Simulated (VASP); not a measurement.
# Be in VASP: a series of runs

The runs below take Be through single point, with PBE.

All numbers are computed with VASP 6.6.1; they aren't measurements. Logs are shortened: lines on timing, memory, paths and dates and some standing lists are left out, and cuts for length are marked.

### Step 1. The cell of the first run

Symmetry: C2/m, No. 12, monoclinic system. Conventional cell: a = 5.997 Å, b = 3.463 Å, c = 3.463 Å, α = 90.00°, β = 125.26°, γ = 90.00°. Within 2.8 Å of Be (site symmetry m) lie 4 Be at 2.08 to 2.16 Å.

### Step 2. Single point, PBE (atom 1 (Be) moved by [0.035355, 0.035355, 0.0] A)

Contents of INCAR:

```
ALGO     = Normal         # electronic algorithm
EDIFF    = 1E-6           # SCF threshold, eV
ENCUT    = 600            # plane-wave cutoff, eV
GGA      = PE             # functional
GGA_COMPAT= False        
ISIF     = 2              # what is computed and relaxed
ISMEAR   = -1             # smearing method
LASPH    = True           # aspherical terms in the spheres
LCHARG   = False          # write CHGCAR
LREAL    = False          # projectors in reciprocal space
LWAVE    = False          # write WAVECAR
NBANDS   = 9              # bands
NELM     = 120            # most SCF steps
PREC     = Accurate       # precision mode
SIGMA    = 0.08           # smearing width, eV
```

Contents of KPOINTS:

```
k-points
0
Gamma
  13 13 13
```

Contents of POSCAR:

```
Be
1.0
    0.0000000000      2.4484684234      2.4484684234
    2.4484684234      0.0000000000      2.4484684234
    2.4484684234      2.4484684234      0.0000000000
Be
2
Direct
    0.0000000000      0.0000000000      0.0144396389
    0.2500000000      0.2500000000      0.2500000000
```

Potentials or basis: VASP PAW PBE potentials, release 64 (Be).

The run is started by

```bash
$ cat potpaw_PBE.64/Be/POTCAR > POTCAR
$ mpirun -np 1 vasp_std > vasp.out
```

OUTCAR:

```text
EDIFF = 1E-6
   ENCUT = 600
   GGA = PE
   ISIF = 2
   ISMEAR = -1
   LASPH = True
   LREAL = False
   NELM = 120
   PREC = Accurate

 ion  position               nearest neighbor table
   1  0.000  0.000  0.014-   2 2.08   2 2.12   2 2.12   2 2.16
   2  0.250  0.250  0.250-   1 2.08   1 2.12   1 2.12   1 2.16

  LATTYP: Found a face centered cubic cell.
 ALAT       =     4.8969368468

  Lattice vectors:

 A1 = (   0.0000000000,   2.4484684234,   2.4484684234)
 A2 = (   2.4484684234,   0.0000000000,   2.4484684234)
 A3 = (   2.4484684234,   2.4484684234,   0.0000000000)

Analysis of symmetry for initial positions (statically):
=====================================================================
 Subroutine PRICEL returns:
 Original cell was already a primitive cell.

 Routine SETGRP: Setting up the symmetry group for a
 face centered cubic supercell.

 Subroutine GETGRP returns: Found  4 space group operations
 (whereof  2 operations were pure point group operations)
 out of a pool of 48 trial point group operations.

The static configuration has the point symmetry C_1h.
 The point group associated with its full space group is C_2h.

Analysis of symmetry for dynamics (positions and initial velocities):
=====================================================================
 Subroutine PRICEL returns:
 Original cell was already a primitive cell.

 Routine SETGRP: Setting up the symmetry group for a
 face centered cubic supercell.

 Subroutine GETGRP returns: Found  4 space group operations
 (whereof  2 operations were pure point group operations)
 out of a pool of 48 trial point group operations.

The dynamic configuration has the point symmetry C_1h.
 The point group associated with its full space group is C_2h.

 Subroutine INISYM returns: Found  4 space group operations
 (whereof  2 operations are pure point group operations),
 and found     1 'primitive' translations

----------------------------------------------------------------------------------------

                                     Primitive cell

  volume of cell :      29.3571

  direct lattice vectors                    reciprocal lattice vectors
     0.000000000  2.448468423  2.448468423    -0.204209291  0.204209291  0.204209291
     2.448468423  0.000000000  2.448468423     0.204209291 -0.204209291  0.204209291
     2.448468423  2.448468423  0.000000000     0.204209291  0.204209291 -0.204209291

  length of vectors
     3.462657251  3.462657251  3.462657251     0.353700867  0.353700867  0.353700867

  position of ions in fractional coordinates (direct lattice)
     0.000000000  0.000000000  0.014439639
     0.250000000  0.250000000  0.250000000

  ion indices of the primitive-cell ions
   primitive index   ion index
                 1           1
                 2           2

----------------------------------------------------------------------------------------

 KPOINTS: k-points

Automatic generation of k-mesh.
 Grid dimensions read from file:
 generate k-points for:   13   13   13

 Generating k-lattice:

  Cartesian coordinates                     Fractional coordinates (reciprocal lattice)
    -0.015708407  0.015708407  0.015708407     0.076923077  0.000000000  0.000000000
     0.015708407 -0.015708407  0.015708407     0.000000000  0.076923077  0.000000000
     0.015708407  0.015708407 -0.015708407     0.000000000  0.000000000  0.076923077

  Length of vectors
     0.027207759  0.027207759  0.027207759

  Shift w.r.t. Gamma in fractional coordinates (k-lattice)
     0.000000000  0.000000000  0.000000000

 Subroutine IBZKPT returns following result:
 ===========================================

 Found    595 irreducible k-points:

 Following reciprocal coordinates:
            Coordinates               Weight
  0.000000  0.000000  0.000000      1.000000
  0.076923  0.000000  0.000000      4.000000
  0.000000  0.000000  0.076923      2.000000
  0.076923  0.076923  0.076923      2.000000
  0.153846  0.000000  0.000000      4.000000
  0.000000  0.000000  0.153846      2.000000
[... 16 lines left out ...]
  0.000000  0.153846  0.076923      4.000000
  0.076923  0.000000  0.153846      4.000000
 [... further k-points ...]
   k-points           NKPTS =    595   k-points in BZ     NKDIM =    595   number of bands    NBANDS=      9
   number of dos      NEDOS =    301   number of ions     NIONS =      2
   total plane-waves  NPLWV =  21952
   dimension x,y,z NGX =    28 NGY =   28 NGZ =   28
   dimension x,y,z NGXF=    56 NGYF=   56 NGZF=   56
   ions per type =               2
   NGX,Y,Z   is equivalent  to a cutoff of  13.44, 13.44, 13.44 a.u.
   NGXF,Y,Z  is equivalent  to a cutoff of  26.89, 26.89, 26.89 a.u.
 SYSTEM =  unknown system
   PREC   = accura    normal or accurate (medium, high low for compatibility)
   ISTART =      0    job   : 0-new  1-cont  2-samecut
   ICHARG =      2    charge: 1-file 2-atom 10-const
   ISPIN  =      1    spin polarized calculation?
   LNONCOLLINEAR =      F non collinear calculations
   LSORBIT =      F    spin-orbit coupling
   LASPH  =      T    aspherical Exc in radial PAW
   ENCUT  =  600.0 eV  44.10 Ry    6.64 a.u.   6.92  6.92  6.92*2*pi/ulx,y,z
   NELM   =    120;   NELMIN=  2; NELMDL= -5     # of ELM steps
   EDIFF  = 0.1E-05   stopping-criterion for ELM
   LREAL  =      F    real-space projection
   EDIFFG = 0.1E-04   stopping-criterion for IOM
   NSW    =      0    number of steps for IOM
   IBRION =     -1    ionic relax: 0-MD 1-quasi-New 2-CG
   NFREE  =      0    steps in history (QN), initial steepest desc. (CG)
   ISIF   =      2    stress and relaxation
   ISYM   =      2    0-nonsym 1-usesym 2-fastsym
   POTIM  = 0.5000    time-step for ionic-motion
   TEBEG  =    0.0;   TEEND  =   0.0 temperature during run
   PSTRESS=    0.0 pullay stress
   NELECT =       4.0000    total number of electrons
   NUPDOWN=      -1.0000    fix difference up-down
   EMIN   =  10.00;   EMAX   =-10.00  energy-range for DOS
   EFERMI =   0.00;   METHOD = LEGACY
   ISMEAR =    -1;   SIGMA  =   0.08  broadening in eV -4-tet -1-fermi 0-gaus
   EFERMI_NEDOS =   21; number of points for ismear=-14 and -15
   IALGO  =     38    algorithm
   IMIX   =      4    mixing-type and parameters
     AMIX     =   0.40;   BMIX     =  1.00
     AMIX_MAG =   1.60;   BMIX_MAG =  1.00
  volume/ion in A,a.u.               =      14.68        99.06
  Fermi-wavevector in a.u.,A,eV,Ry     =   0.842410  1.591925  9.655443  0.709655
  Thomas-Fermi vector in A             =   1.957112
   LORBIT       =      0    0 simple, 1 ext, 2 COOP (PROOUT), +10 PAW based schemes
   GGA     = PE    functional components
   LHFCALC =     F    Hartree Fock is set to
   AEXX    =    0.0000 exact exchange contribution
   IVDW    =     0    specifies the selected vdW correction
   LEPSILON=     F    determine dielectric tensor
   LRPA    =     F    only Hartree local field effects (RPA)
 non-spin polarized calculation
  energy-cutoff  :      600.00
  volume of cell :       29.36
 maximum number of plane-waves:       992
   NGX = 13   NGY = 13   NGZ = 13

 number of electron       4.0000000 magnetization

 Free energy of the ion-electron system (eV)
  ---------------------------------------------------
  ext. energy  EPLUGINS =         0.00000000
  ---------------------------------------------------
  free energy    TOTEN  =        -4.26991029 eV

  energy without entropy =       -4.25238190  energy(sigma->0) =       -4.26114609

 E-fermi :   1.7674     XC(G=0):  -8.5476

 val. band max:        1.7672310337   @ k =  -0.3846   0.3077   0.0769
 cond. band min:       1.7701776585   @ k =   0.3846   0.2308  -0.1538
 fundamental gap:      0.0029466248
 Fermi energy:         1.7673559519

 k-point     1 :       0.0000    0.0000    0.0000
  band No.  band energies     occupation
      1      -5.5055      2.00000
      2       6.2931      0.00000
      3       6.5557      0.00000
      4       6.8170      0.00000
      5       8.8801      0.00000
      6       9.0770      0.00000
      7       9.2902      0.00000
      8      15.7956      0.00000
      9      16.1526      0.00000

 k-point     2 :       0.0769    0.0000    0.0000
  band No.  band energies     occupation
      1      -5.4164      2.00000
      2       5.7945      0.00000
      3       6.1789      0.00000
      4       6.5561      0.00000
      5       9.1696      0.00000
      6       9.4529      0.00000
      7       9.6844      0.00000
      8      15.5812      0.00000
      9      16.3260      0.00000

 k-point     3 :       0.0000    0.0000    0.0769
  band No.  band energies     occupation
      1      -5.4162      2.00000
      2       5.9590      0.00000
      3       6.1625      0.00000
      4       6.3635      0.00000
      5       9.3196      0.00000
      6       9.4301      0.00000
      7       9.5885      0.00000
      8      15.5698      0.00000
      9      16.3476      0.00000

 k-point     4 :       0.0769    0.0769    0.0769
  band No.  band energies     occupation
      1      -5.4167      2.00000
      2       5.6521      0.00000
      3       6.3413      0.00000
      4       6.5662      0.00000
      5       9.1821      0.00000
      6       9.3636      0.00000
      7       9.7430      0.00000
      8      15.5918      0.00000
      9      16.3163      0.00000

 k-point     5 :       0.1538    0.0000    0.0000
  band No.  band energies     occupation
      1      -5.1495      2.00000
      2       4.4310      0.00000
      3       5.7642      0.00000
      4       6.1058      0.00000
      5       9.7068      0.00000
      6      10.0221      0.00000
      7      10.4847      0.00000
      8      15.1092      0.00000
      9      16.2274      0.00000

 k-point     6 :       0.0000    0.0000    0.1538
  band No.  band energies     occupation
      1      -5.1484      2.00000
      2       4.5297      0.00000
      3       5.7606      0.00000
      4       5.9628      0.00000
      5       9.8087      0.00000
      6       9.9884      0.00000
      7      10.4135      0.00000
      8      15.0816      0.00000
      9      16.2962      0.00000
[... 169 lines left out ...]
 k-point    21 :       0.0000    0.0769    0.0769
  band No.  band energies     occupation
      1      -5.3867      2.00000
      2       5.7961      0.00000
      3       6.0430      0.00000
      4       6.3750      0.00000
      5       8.9481      0.00000
      6       9.7432      0.00000
      7       9.9228      0.00000
      8      15.0134      0.00000
      9      16.3923      0.00000

 k-point    22 :       0.1538    0.0769    0.0000
  band No.  band energies     occupation
      1      -5.1791      2.00000
      2       4.8855      0.00000
      3       5.4380      0.00000
      4       6.1577      0.00000
      5       9.1109      0.00000
      6      10.4541      0.00000
      7      10.5897      0.00000
      8      14.0824      0.00000
      9      16.7113      0.00000

 k-point    23 :       0.0000    0.1538    0.0769
  band No.  band energies     occupation
      1      -5.1793      2.00000
      2       4.8902      0.00000
      3       5.3514      0.00000
      4       6.2682      0.00000
      5       9.0652      0.00000
      6      10.4843      0.00000
      7      10.5909      0.00000
      8      14.0837      0.00000
      9      16.5712      0.00000

 k-point    24 :       0.0769    0.0000    0.1538
  band No.  band energies     occupation
      1      -5.1785      2.00000
      2       5.0056      0.00000
      3       5.3612      0.00000
      4       6.0817      0.00000
      5       9.1456      0.00000
      6      10.4798      0.00000
      7      10.5369      0.00000
      8      14.0921      0.00000
      9      16.6356      0.00000

 [... further k-points ...]

------------------------ aborting loop because EDIFF is reached ----------------------------------------

  FORCE on cell =-STRESS in cart. coord.  units (eV):
  Direction    XX          YY          ZZ          XY          YZ          ZX
  --------------------------------------------------------------------------------------
  -------------------------------------------------------------------------------------
  Total        0.0111816      0.0111816      0.0280273      0.0112200      0.2688973      0.2688973
  in kB        0.6102418      0.6102418      1.5296033      0.6123342     14.6751813     14.6751813
  external PRESSURE =       0.9166956 kB  Pullay stress =       0.0000000 kB

 VOLUME and BASIS-vectors are now :
 -----------------------------------------------------------------------------
  energy-cutoff  :      600.00
  volume of cell :       29.36
      direct lattice vectors                 reciprocal lattice vectors
     0.000000000  2.448468423  2.448468423    -0.204209291  0.204209291  0.204209291
     2.448468423  0.000000000  2.448468423     0.204209291 -0.204209291  0.204209291
     2.448468423  2.448468423  0.000000000     0.204209291  0.204209291 -0.204209291

 POSITION                                       TOTAL-FORCE (eV/Angst)
 -----------------------------------------------------------------------------------
      0.03535      0.03535      0.00000        -0.157832     -0.157832     -0.022132
      1.22423      1.22423      1.22423         0.157832      0.157832      0.022132
 -----------------------------------------------------------------------------------
    total drift:                               -0.000000     -0.000000      0.000000

  FREE ENERGIE OF THE ION-ELECTRON SYSTEM (eV)
  ---------------------------------------------------
  free  energy   TOTEN  =        -4.2699102875 eV

  energy  without entropy=       -4.2523818984  energy(sigma->0) =       -4.26114609
```

It took 74 s on 1 thread of Intel Xeon 8481C, shared host; peak memory 0.28 GiB.

Results:

```yaml
Free_energy: -4.2699 eV
Pressure: 0.1 GPa
Largest_force: 0.224 eV/Å
Band_gap_on_the_k_mesh: zero (bands 2 and 3 overlap by 5.88 eV)
```

Forces in eV/Å, atoms in the order of the input:
```
Be  -0.158 -0.158 -0.022
Be   0.158  0.158  0.022
```

Caveat: the cell differs from its parent crystal (atom 1 (Be) moved by [0.035355, 0.035355, 0.0] A).

(Continued in part 2 of 2.)

The gap in the log of VASP goes by the Fermi energy; the results here count the filled bands.